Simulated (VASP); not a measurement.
Rb2SnF6, 9 atoms in the cell. It takes space group Fm-3m (No. 225, cubic). Conventional cell: a = 8.705 Å, b = 8.705 Å, c = 8.705 Å, α = 90.00°, β = 90.00°, γ = 90.00°. Sn (site symmetry m-3m) has 6 F at 2.09 Å within 2.8 Å. F (site symmetry 4mm) has 1 Sn at 2.09 Å within 2.8 Å. Rb (site symmetry -43m) has 12 F at 3.08 Å and 4 Sn at 3.77 Å within 4.1 Å. 

- Program: VASP 6.6.1
- Task: single point
- Functional: PBEsol
- Potentials or basis: VASP PAW PBE potentials, release 64 (Sn_d, F, Rb_sv)
- Cutoff: 600 eV
- k mesh: 5 × 5 × 5
- Occupations: methfessel-paxton, width 0.0377 eV
- Spin: no spin polarisation
- Dipole correction: no
- Further INCAR settings: ALGO = Normal; EDIFF = 1e-06; NBANDS = 47

Potentials or basis: VASP PAW PBE potentials, release 64 (Sn_d, F, Rb_sv).

Launch:

```sh
$ cat potpaw_PBE.64/Sn_d/POTCAR potpaw_PBE.64/F/POTCAR potpaw_PBE.64/Rb_sv/POTCAR > POTCAR
$ mpirun -np 1 vasp_std > vasp.out
```

Hardware: 1 thread of Intel(R) Xeon(R) Processor (Emerald Rapids), with other jobs on the host.

Estimate the wall time of this run.

Wall time 2.2 min on 1 thread of Intel(R) Xeon(R) Processor (Emerald Rapids), on a shared host, peak memory 0.38 GiB. Counts: scf iterations 14, k points 10.
